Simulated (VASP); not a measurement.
# SbMo (rocksalt type) (Fm-3m) in VASP: a series of runs

The runs below take SbMo (rocksalt type) through electric field gradients, with r2SCAN, PBE.

Everything below comes from runs of VASP 6.6.1. Logs are shortened: lines on timing, memory, paths and dates and some standing lists are left out, and cuts for length are marked.

## 1. The cell of the first run

The structure is cubic, space group Fm-3m (No. 225). The conventional cell has a = 5.520 Å, b = 5.520 Å, c = 5.520 Å, α = 90.00°, β = 90.00°, γ = 90.00°. Within 3.6 Å of Mo (site symmetry m-3m) lie 6 Sb at 2.76 Å. Within 3.6 Å of Sb (site symmetry m-3m) lie 6 Mo at 2.76 Å.

## 2. Electric field gradients, r2SCAN

Contents of POSCAR:

```
SbMo
1.0
    0.0000000000      2.7602407532      2.7602407532
    2.7602407532      0.0000000000      2.7602407532
    2.7602407532      2.7602407532      0.0000000000
Mo Sb
1 1
Direct
    0.0000000000      0.0000000000      0.0000000000
    0.5000000000      0.5000000000      0.5000000000
```

Contents of INCAR.step1:

```
SYSTEM = SbMo
ALGO = Normal
EDIFF = 1E-5
ENCUT = 440
GGA = PE
GGA_COMPAT = .FALSE.
ISMEAR = -1
LASPH = .TRUE.
LCHARG = .FALSE.
LREAL = .FALSE.
LWAVE = .TRUE.
NBANDS = 16
NELM = 120
PREC = Accurate
SIGMA = 0.03
```

Contents of INCAR.step2:

```
SYSTEM = SbMo
ALGO = Normal
EDIFF = 1E-8
ENCUT = 440
GGA_COMPAT = .FALSE.
ISIF = 2
ISMEAR = -1
ISTART = 1
LASPH = .TRUE.
LCHARG = .FALSE.
LEFG = .TRUE.
LMIXTAU = .TRUE.
LREAL = .FALSE.
LWAVE = .FALSE.
METAGGA = R2SCAN
NBANDS = 16
NELM = 120
PREC = Accurate
SIGMA = 0.03
```

Contents of KPOINTS:

```
k-points
0
G
  10 10 10
  0 0 0
```

Potentials or basis: VASP PAW PBE potentials, release 64 (Mo_sv, Sb).

Launch:

```console
$ cat potpaw_PBE.64/Mo_sv/POTCAR potpaw_PBE.64/Sb/POTCAR > POTCAR
$ cp INCAR.step1 INCAR
$ mpirun -np 1 vasp_std > vasp.out
$ cp INCAR.step2 INCAR
$ mpirun -np 1 vasp_std > vasp.out
```

OUTCAR:

```text
SYSTEM = SbMo
   EDIFF = 1E-8
   ENCUT = 440
   ISIF = 2
   ISMEAR = -1
   ISTART = 1
   LASPH = .TRUE.
   LREAL = .FALSE.
   METAGGA = R2SCAN
   NELM = 120
   PREC = Accurate

 ion  position               nearest neighbor table
   1  0.000  0.000  0.000-   2 2.76   2 2.76   2 2.76   2 2.76   2 2.76   2 2.76
   2  0.500  0.500  0.500-   1 2.76   1 2.76   1 2.76   1 2.76   1 2.76   1 2.76

  LATTYP: Found a face centered cubic cell.
 ALAT       =     5.5204815064

  Lattice vectors:

 A1 = (   0.0000000000,   2.7602407532,   2.7602407532)
 A2 = (   2.7602407532,   0.0000000000,   2.7602407532)
 A3 = (   2.7602407532,   2.7602407532,   0.0000000000)

Analysis of symmetry for initial positions (statically):
=====================================================================
 Subroutine PRICEL returns:
 Original cell was already a primitive cell.

 Routine SETGRP: Setting up the symmetry group for a
 face centered cubic supercell.

 Subroutine GETGRP returns: Found 48 space group operations
 (whereof 48 operations were pure point group operations)
 out of a pool of 48 trial point group operations.

The static configuration has the point symmetry O_h .

Analysis of symmetry for dynamics (positions and initial velocities):
=====================================================================
 Subroutine PRICEL returns:
 Original cell was already a primitive cell.

 Routine SETGRP: Setting up the symmetry group for a
 face centered cubic supercell.

 Subroutine GETGRP returns: Found 48 space group operations
 (whereof 48 operations were pure point group operations)
 out of a pool of 48 trial point group operations.

The dynamic configuration has the point symmetry O_h .

 Subroutine INISYM returns: Found 48 space group operations
 (whereof 48 operations are pure point group operations),
 and found     1 'primitive' translations

----------------------------------------------------------------------------------------

                                     Primitive cell

  volume of cell :      42.0602

  direct lattice vectors                    reciprocal lattice vectors
     0.000000000  2.760240753  2.760240753    -0.181143619  0.181143619  0.181143619
     2.760240753  0.000000000  2.760240753     0.181143619 -0.181143619  0.181143619
     2.760240753  2.760240753  0.000000000     0.181143619  0.181143619 -0.181143619
[... 116 lines left out ...]
  energy-cutoff  :      440.00
  volume of cell :       42.06
 maximum number of plane-waves:       903
   NGX = 13   NGY = 13   NGZ = 13

 number of electron      19.0000001 magnetization

 Free energy of the ion-electron system (eV)
  ---------------------------------------------------
  ext. energy  EPLUGINS =         0.00000000
  ---------------------------------------------------
  free energy    TOTEN  =       -50.11863892 eV

  energy without entropy =      -50.10903957  energy(sigma->0) =      -50.11383924

 E-fermi :  10.1307     XC(G=0): -12.1502

 val. band max:       10.1274186226   @ k =   0.5000   0.1000   0.0000
 cond. band min:      10.1736226324   @ k =   0.5000   0.2000   0.1000
 fundamental gap:      0.0462040098
 Fermi energy:        10.1307105147

 k-point     1 :       0.0000    0.0000    0.0000
  band No.  band energies     occupation
      1     -52.7627      2.00000
      2     -26.1791      2.00000
      3     -26.1791      2.00000
      4     -26.1791      2.00000
      5      -2.3884      2.00000
      6       8.6637      2.00000
[... 433 lines left out ...]
      3     -26.1976      2.00000
      4     -26.1961      2.00000
      5      -0.5464      2.00000
      6       5.1392      2.00000
[... 8 lines left out ...]
     15      18.9329      0.00000
     16      21.1898      0.00000

 [... further k-points ...]
[... 5 lines left out ...]
  --------------------------------------------------------------------------------------
  -------------------------------------------------------------------------------------
  Total       -0.4358728     -0.4358728     -0.4358728      0.0000000     -0.0000000      0.0000000
  in kB      -16.6034934    -16.6034934    -16.6034934      0.0000000     -0.0000000      0.0000000
  external PRESSURE =     -16.6034934 kB  Pullay stress =       0.0000000 kB

 VOLUME and BASIS-vectors are now :
 -----------------------------------------------------------------------------
  energy-cutoff  :      440.00
  volume of cell :       42.06
      direct lattice vectors                 reciprocal lattice vectors
     0.000000000  2.760240753  2.760240753    -0.181143619  0.181143619  0.181143619
     2.760240753  0.000000000  2.760240753     0.181143619 -0.181143619  0.181143619
     2.760240753  2.760240753  0.000000000     0.181143619  0.181143619 -0.181143619

 POSITION                                       TOTAL-FORCE (eV/Angst)
 -----------------------------------------------------------------------------------
      0.00000      0.00000      0.00000         0.000000     -0.000000      0.000000
      2.76024      2.76024      2.76024        -0.000000      0.000000     -0.000000
 -----------------------------------------------------------------------------------
    total drift:                               -0.000000      0.000000      0.000000

  FREE ENERGIE OF THE ION-ELECTRON SYSTEM (eV)
  ---------------------------------------------------
  free  energy   TOTEN  =       -50.1186389188 eV

  energy  without entropy=      -50.1090395710  energy(sigma->0) =      -50.11383924

 Electric field gradients (V/A^2)
---------------------------------------------------------------------
 ion       V_xx      V_yy      V_zz      V_xy      V_xz      V_yz
---------------------------------------------------------------------
   1       0.000     0.000     0.000    -0.001    -0.001    -0.001
   2       0.000     0.000     0.000    -0.000    -0.000    -0.000
---------------------------------------------------------------------

 Electric field gradients after diagonalization (V/A^2)
 (convention: |V_zz| > |V_xx| > |V_yy|)
----------------------------------------------------------------------
 ion       V_xx      V_yy      V_zz     asymmetry (V_yy - V_xx)/ V_zz
----------------------------------------------------------------------
   1       0.001     0.001    -0.002       0.000
   2       0.000     0.000    -0.000       0.000
----------------------------------------------------------------------

           NMR quadrupolar parameters

 Cq : quadrupolar parameter    Cq=e*Q*V_zz/h
 eta: asymmetry parameters     (V_yy - V_xx)/ V_zz
 Q  : nuclear electric quadrupole moment in mb (millibarn)
----------------------------------------------------------------------
 ion       Cq(MHz)       eta       Q (mb)
----------------------------------------------------------------------
   1      -0.000       0.000       1.000
   2      -0.000       0.000       1.000
----------------------------------------------------------------------
```

Run time: 3.2 min. Hardware: 1 thread of Intel Xeon (Emerald Rapids), shared host; peak memory 0.18 GiB.

What came out:

- Free energy: -50.1186 eV
- Pressure: -1.7 GPa
- Band gap on the k mesh: zero (an odd number of electrons rules out a gap without spin polarisation)
- Largest electric field gradient by atom: under 0.05 V/Å² on every atom

Caveat: the PAW data sets were made with another functional, which shifts forces and pressure a little; spin-orbit coupling is left out, which moves the levels of the heavy elements; an odd number of electrons without spin polarisation forces a metal; a magnetic or distorted state may lie lower.

## 3. Electric field gradients, PBE

Contents of INCAR:

```
SYSTEM = SbMo
ALGO     = Normal         ! electronic algorithm
EDIFF    = 1E-8           ! SCF threshold, eV
ENCUT    = 400            ! plane-wave cutoff, eV
GGA      = PE             ! functional
GGA_COMPAT= .False.      
ISIF     = 2              ! what is computed and relaxed
ISMEAR   = -1             ! smearing method
LASPH    = .True.         ! aspherical terms in the spheres
LCHARG   = .False.        ! write CHGCAR
LEFG     = .True.       
LREAL    = .False.        ! projectors in reciprocal space
LWAVE    = .False.        ! write WAVECAR
NBANDS   = 16             ! bands
NELM     = 120            ! most SCF steps
PREC     = Accurate       ! precision mode
SIGMA    = 0.03           ! smearing width, eV
```

Contents of KPOINTS:

```
k-points
0
Gamma
  10 10 10
  0 0 0
```

POSCAR is that of step 2.

Potentials or basis: VASP PAW PBE potentials, release 64 (Mo_sv, Sb).

Launch:

```console
$ cat potpaw_PBE.64/Mo_sv/POTCAR potpaw_PBE.64/Sb/POTCAR > POTCAR
$ mpirun -np 1 vasp_std > vasp.out
```

OUTCAR:

```text
SYSTEM = SbMo
   EDIFF = 1E-8
   ENCUT = 400
   GGA = PE
   ISIF = 2
   ISMEAR = -1
   LASPH = .True.
   LREAL = .False.
   NELM = 120
   PREC = Accurate

 ion  position               nearest neighbor table
   1  0.000  0.000  0.000-   2 2.76   2 2.76   2 2.76   2 2.76   2 2.76   2 2.76
   2  0.500  0.500  0.500-   1 2.76   1 2.76   1 2.76   1 2.76   1 2.76   1 2.76

  LATTYP: Found a face centered cubic cell.
 ALAT       =     5.5204815064

  Lattice vectors:

 A1 = (   0.0000000000,   2.7602407532,   2.7602407532)
[... 669 lines left out ...]
  ---------------------------------------------------
  free  energy   TOTEN  =       -13.4682198598 eV

  energy  without entropy=      -13.4581282650  energy(sigma->0) =      -13.46317406

 Electric field gradients (V/A^2)
---------------------------------------------------------------------
 ion       V_xx      V_yy      V_zz      V_xy      V_xz      V_yz
---------------------------------------------------------------------
   1       0.000    -0.000    -0.000    -0.001    -0.001    -0.001
   2      -0.000    -0.000     0.000    -0.000    -0.000    -0.000
---------------------------------------------------------------------

 Electric field gradients after diagonalization (V/A^2)
 (convention: |V_zz| > |V_xx| > |V_yy|)
----------------------------------------------------------------------
 ion       V_xx      V_yy      V_zz     asymmetry (V_yy - V_xx)/ V_zz
----------------------------------------------------------------------
   1       0.001     0.001    -0.002       0.000
   2       0.000     0.000    -0.000       0.000
----------------------------------------------------------------------

           NMR quadrupolar parameters

 Cq : quadrupolar parameter    Cq=e*Q*V_zz/h
 eta: asymmetry parameters     (V_yy - V_xx)/ V_zz
 Q  : nuclear electric quadrupole moment in mb (millibarn)
----------------------------------------------------------------------
 ion       Cq(MHz)       eta       Q (mb)
----------------------------------------------------------------------
   1      -0.000       0.000       1.000
   2      -0.000       0.000       1.000
----------------------------------------------------------------------
```

OSZICAR:

```text
N       E                     dE             d eps       ncg     rms          rms(c)
DAV:   1     0.938501523454E+02    0.93850E+02   -0.80293E+03  1592   0.878E+02
DAV:   2    -0.120825602659E+02   -0.10593E+03   -0.10357E+03  2032   0.255E+02
DAV:   3    -0.138954507661E+02   -0.18129E+01   -0.18076E+01  1688   0.337E+01
DAV:   4    -0.139107727411E+02   -0.15322E-01   -0.15322E-01  1976   0.375E+00
DAV:   5    -0.139111022154E+02   -0.32947E-03   -0.32947E-03  1752   0.491E-01    0.103E+01
DAV:   6    -0.135121236545E+02    0.39898E+00   -0.22986E+00  1520   0.109E+01    0.291E+00
DAV:   7    -0.134736004017E+02    0.38523E-01   -0.17599E-01  1552   0.330E+00    0.245E+00
DAV:   8    -0.134681851445E+02    0.54153E-02   -0.18225E-02  1728   0.903E-01    0.175E-01
DAV:   9    -0.134682263807E+02   -0.41236E-04   -0.34959E-04  1824   0.157E-01    0.946E-02
DAV:  10    -0.134682175252E+02    0.88555E-05   -0.13016E-04  1680   0.901E-02    0.429E-02
DAV:  11    -0.134682222549E+02   -0.47298E-05   -0.13316E-05  1736   0.300E-02    0.106E-02
DAV:  12    -0.134682200551E+02    0.21999E-05   -0.80438E-07  1896   0.559E-03    0.138E-03
DAV:  13    -0.134682198657E+02    0.18937E-06   -0.10931E-07  1736   0.277E-03    0.425E-04
DAV:  14    -0.134682198598E+02    0.59281E-08   -0.46870E-09  1176   0.596E-04
   1 F= -.13468220E+02 E0= -.13463174E+02  d E =-.100916E-01
```

stdout:

```text
POSCAR found type information on POSCAR MoSb
 POSCAR found :  2 types and       2 ions
 scaLAPACK will be used
 LDA part: xc-table for (Slater+PW92), standard interpolation
 POSCAR, INCAR and KPOINTS ok, starting setup
 FFT: planning ... GRIDC
 FFT: planning ... GRID_SOFT
 FFT: planning ... GRID
 WAVECAR not read
 entering main loop
ion   1

ion   2
```

Run time: 35 s. Hardware: 1 thread of Intel Xeon (Emerald Rapids), shared host; peak memory 0.17 GiB.

Results:

```
Free energy                             : -13.4682 eV
Pressure                                : -0.4 GPa
Band gap on the k mesh                  : zero (an odd number of electrons rules out a gap without spin polarisation)
Largest electric field gradient by atom : under 0.05 V/Å² on every atom
```

Levels at points of the mesh, in eV from the Fermi level:
| k point | band 6 | band 7 | band 8 | band 9 | band 10 | band 11 | band 12 | band 13 | band 14 | band 15 |
| --- | --- | --- | --- | --- | --- | --- | --- | --- | --- | --- |
| (0.00, 0.00, 0.00) | -1.38 | -1.38 | -1.38 | -0.97 | -0.97 | 1.17 | 1.17 | 1.17 | 6.47 | 7.06 |
| (0.50, 0.00, 0.00) | -6.23 | -3.60 | -3.60 | -0.04 | -0.04 | 0.66 | 3.90 | 6.27 | 6.27 | 6.30 |
| (0.50, 0.50, 0.00) | -4.51 | -2.70 | -1.32 | -1.32 | -0.32 | 0.49 | 0.49 | 1.48 | 3.89 | 8.68 |

Caveat: spin-orbit coupling is left out, which moves the levels of the heavy elements; an odd number of electrons without spin polarisation forces a metal; a magnetic or distorted state may lie lower.

The gap in the log of VASP goes by the Fermi energy; the results here count the filled bands.